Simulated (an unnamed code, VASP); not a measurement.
## Mg in VASP and in the unnamed code

```xyz
2
Lattice="3.1850 0.0000 0.0000 -1.5925 2.7583 0.0000 0.0000 0.0000 5.2309" Properties=species:S:1:pos:R:3 pbc="T T T"
Mg    0.0000    1.8388    1.3077
Mg    1.5925    0.9194    3.9231
```

Alike in both runs: functional PBE; k mesh 8 × 8 × 4; occupations gaussian, width 0.05 eV; no spin polarisation.

The unnamed code relaxed the structure, and its values are those at the end. VASP's run is a single point on that final structure, the one shown.

|  | VASP | unnamed code |
| --- | --- | --- |
| version | VASP 6.6.1 | unnamed code |
| potentials or method | VASP PAW PBE potentials, release 64 (Mg) | scalar-relativistic, plane waves, PAW |
| plane-wave cutoff (eV) | 520 | 420 |
| valence electrons in the cell | 4 | 20 |

```tsv
	VASP	unnamed code	unnamed code less VASP
gap on the k mesh at the Fermi level (eV)	none	none	-
pressure (GPa)	-0.2	-0.1	+0.13
```

A gap of «none» marks a metal or a gap that the smearing closes. The functional is the same, so the differences come from potentials, cutoffs and numerics. VASP's potentials hold 4 valence electrons a cell and the unnamed code's 20, so a difference there can come from the potentials and not from the codes.

Time and hardware:

|  | VASP | unnamed code |
| --- | --- | --- |
| wall time | not given | 6.4 s |
| run on | 1 core | 1 thread |
| processor | Intel Xeon 6975P-C (Granite Rapids) | AMD EPYC (Zen 3) |
| launch command | `mpirun -np 1 vasp_std > vasp.out` | `dft run input.yaml --threads 1 --pin off --max-ram 2560MiB --backend cpu --events-out ev --progress --plain --runs-dir out` |

Each time is that of a single run on a shared host, so it is rough. The unnamed code's time covers its whole relaxation, of 3 steps. The unnamed code was a development build.
